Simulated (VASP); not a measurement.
The system is Mg7ZnCd2Te10.

```
Mg Zn Cd Te
1.0
     0.00000    0.00000    7.34644
     0.00000    7.85457    0.00000
   -11.33710   -3.92729    0.00000
Mg Zn Cd Te
7 1 2 10
Direct
  0.00044 0.53540 0.40160
  0.99886 0.13531 0.60251
  0.00346 0.93736 0.19932
  0.50122 0.26488 0.19788
  0.50374 0.86553 0.40043
  0.49974 0.06564 0.79933
  0.49822 0.67069 0.00041
  0.00371 0.73584 0.80131
  0.99551 0.33134 0.00081
  0.50418 0.46532 0.59684
  0.37783 0.73190 0.80162
  0.37939 0.53289 0.40038
  0.37866 0.13383 0.59825
  0.37712 0.33254 0.99978
  0.37232 0.93305 0.19802
  0.87727 0.46830 0.60054
  0.87619 0.26403 0.20101
  0.87885 0.86684 0.39897
  0.87857 0.06696 0.79954
  0.88037 0.66204 0.99786
```

```yaml
Program: VASP 6.6.1
Task: relaxation of cell and atoms
Functional: PBE
Potentials_or_basis: VASP PAW PBE potentials, release 64 (Mg, Zn, Cd, Te)
Cutoff: 600 eV
k_mesh: 2 × 2 × 1, shifted
Occupations: gaussian, width 0.1 eV
Spin: no spin polarisation
```

At the start: pressure 2.0 GPa; volume 32.71 Å³/atom.

Problem. Where does the relaxation end?

Solution. Over 11 steps the energy falls by 22.4 meV/atom and the volume is 34.29 Å³/atom (+4.8 %); space group P1 (No. 1, to 0.1 Å) before and after.

Step by step:
```tsv
step	energy change (eV)	largest force (eV/Å)	pressure (GPa)	volume (Å³)
1	0.0000	0.8741	2.04	654.19
2	-0.3319	0.4506	-0.34	694.35
3	-0.3319	0.4490	-0.35	694.57
4	-0.3881	0.3115	-0.21	690.98
5	-0.4334	0.1375	0.13	683.38
6	-0.4337	0.1324	0.11	683.94
7	-0.4408	0.0899	-0.03	686.38
8	-0.4423	0.0589	-0.13	688.35
9	-0.4466	0.0521	0.00	685.69
10	-0.4468	0.0525	0.04	684.90
11	-0.4485	0.0326	0.00	685.74
```

Final structure:
```
CELL_PARAMETERS angstrom
-0.00030 0.00044 7.51092
-0.05230 7.93029 0.00039
-11.48697 -3.88970 0.00034
ATOMIC_POSITIONS crystal
Mg 0.00134 0.53593 0.40304
Mg 0.00054 0.13375 0.60156
Mg 0.00191 0.93046 0.19717
Mg 0.50001 0.26549 0.19908
Mg 0.50315 0.86708 0.39927
Mg 0.50098 0.06334 0.79966
Mg 0.50113 0.66936 0.99875
Zn 0.00390 0.73379 0.80057
Cd 0.99934 0.33148 0.99789
Cd 0.50414 0.46981 0.60168
Te 0.36164 0.73549 0.80206
Te 0.37626 0.53290 0.39594
Te 0.37648 0.12755 0.59884
Te 0.38325 0.33312 0.99801
Te 0.37675 0.93201 0.19889
Te 0.88682 0.47722 0.60955
Te 0.87480 0.26826 0.20505
Te 0.87753 0.86907 0.39991
Te 0.87752 0.05075 0.79769
Te 0.87813 0.67283 0.99183
```

Caveat: the k points lie up to 0.55 Å⁻¹ apart in the final cell.

Timing: the PBE cell relaxation behind this (20 atoms in its input) took 29 min on one MPI rank of virtual AMD Turin. Launch command: `mpirun -np 1 vasp_std > vasp.out`. The host was shared, so the time is rough.
